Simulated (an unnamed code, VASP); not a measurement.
# H2S: VASP beside the unnamed code

```xyz
3
Lattice="15.0000 0.0000 0.0000 0.0000 15.5000 0.0000 0.0000 0.0000 16.0000" Properties=species:S:1:pos:R:3 pbc="T T T"
S     7.5052    7.1954    7.6999
H     8.4651    8.0495    8.1257
H     6.5297    8.0051    8.1744
```

Alike in both runs: functional PBEsol; k mesh 1 × 1 × 1; occupations gaussian, width 0.005 eV; no spin polarisation.

The unnamed code relaxed the structure, and its values are those at the end. VASP's run is a single point on that final structure, the one shown.

```csv
,VASP,unnamed code
version,VASP 6.6.1,unnamed code
potentials or method,"VASP PAW PBE potentials, release 64 (S, H)","scalar-relativistic, plane waves, PAW"
plane-wave cutoff (eV),400,420
valence electrons in the cell,8,8
```

|  | VASP | unnamed code | unnamed code less VASP |
| --- | --- | --- | --- |
| gap on the k mesh at the Fermi level (eV) | 5.43 | 5.40 | -0.028 |
| rms of the force components (eV/Å) | 0.023 | 0.002 | -0.0212 |

VASP's potentials were made for PBE, not for PBEsol.
